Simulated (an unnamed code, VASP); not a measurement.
# SiBiS: VASP beside the unnamed code

The input INCAR:

```
SYSTEM = SiBiS
PREC     = Accurate       ! precision mode
ENCUT    = 600            ! plane-wave cutoff, eV
EDIFF    = 1E-6           ! SCF threshold, eV
ISMEAR   = 0              ! smearing method
SIGMA    = 0.1            ! smearing width, eV
LREAL    = .False.        ! projectors in reciprocal space
LASPH    = .True.         ! aspherical terms in the spheres
NELM     = 80             ! most SCF steps
ALGO     = Normal         ! electronic algorithm
ISIF     = 3              ! what is computed and relaxed
LWAVE    = .False.        ! write WAVECAR
LCHARG   = .False.        ! write CHGCAR
GGA      = PE             ! functional
IBRION   = 2              ! ionic algorithm
NSW      = 100            ! ionic steps
EDIFFG   = -0.01          ! ionic threshold
```

The input KPOINTS:

```
Automatic mesh
0
Gamma
  14 14 8
  0 0 0
```

The input POSCAR:

```
SiBiS
1.0
    3.3859234669      0.0000000000      0.0000000000
    0.0000000000      3.3859234669      0.0000000000
    0.0000000000      0.0000000000      5.9196150868
Si Bi S
1 1 1
Direct
    0.0000000000      0.0000000000      0.0000000000
    0.0000000000      0.0000000000      0.5000000000
    0.5000000000      0.5000000000      0.0000000000
```

Input for the unnamed code:

```yaml
crystal:
  lattice:
    - [3.3859234669, 0.0, 0.0]
    - [0.0, 3.3859234669, 0.0]
    - [0.0, 0.0, 5.9196150868]
  atoms:
    - { symbol: Si, position: [0.0, 0.0, 0.0] }
    - { symbol: Bi, position: [0.0, 0.0, 0.5] }
    - { symbol: S, position: [0.5, 0.5, 0.0] }
basis:
  ecutwfc: 420
kpoints:
  mp_grid: { grid: [14, 14, 8] }
hamiltonian:
  xc: pbe
scf:
  occupations: { method: gaussian, width: 0.1 }
output:
  forces: true
  stress: true
  eigenvalues: true
relax:
  adjacent_minimum: "off"
  f_tol: 0.01
  max_steps: 80
  cell: { stress_tol: 0.05 }
```

Alike in both runs: task relaxation of cell and atoms; functional PBE; k mesh 14 × 14 × 8; occupations gaussian, width 0.1 eV; no spin polarisation.

|  | VASP | unnamed code |
| --- | --- | --- |
| version | VASP 6.6.1 | unnamed code |
| potentials or method | VASP PAW PBE potentials, release 64 (Si, Bi_d, S) | scalar-relativistic, plane waves, PAW |
| plane-wave cutoff (eV) | 600 | 420 |
| valence electrons in the cell | 25 | 25 |

|  | VASP | unnamed code | unnamed code less VASP |
| --- | --- | --- | --- |
| gap on the k mesh at the Fermi level, each at its own relaxed structure (eV) | none | none | - |
| relaxed volume (Å³/atom) | 22.61 | 22.63 | +0.015 |
| relaxed length of the cell vector where the two differ most in proportion (Å) | 3.396 | 3.397 | +0.0013 |

A gap of «none» marks a metal or a gap that the smearing closes.

Spin-orbit coupling is off throughout.

Cost of the runs:

|  | VASP | unnamed code |
| --- | --- | --- |
| wall time | not given | 56 s |
| run on | 1 core | 1 thread |
| processor | Intel Xeon 6975P-C (Granite Rapids) | Arm Neoverse V1 |
| launch command | `mpirun -np 1 vasp_std > vasp.out` | `dft run input.yaml --threads 1 --pin off --max-ram 2560MiB --backend cpu --events-out ev --progress --plain --runs-dir out` |

Each run was timed once on a host shared with other jobs, which can slow it. The unnamed code's time covers its whole relaxation, of 5 steps. The unnamed code was a development build. These times show the scale of the cost.
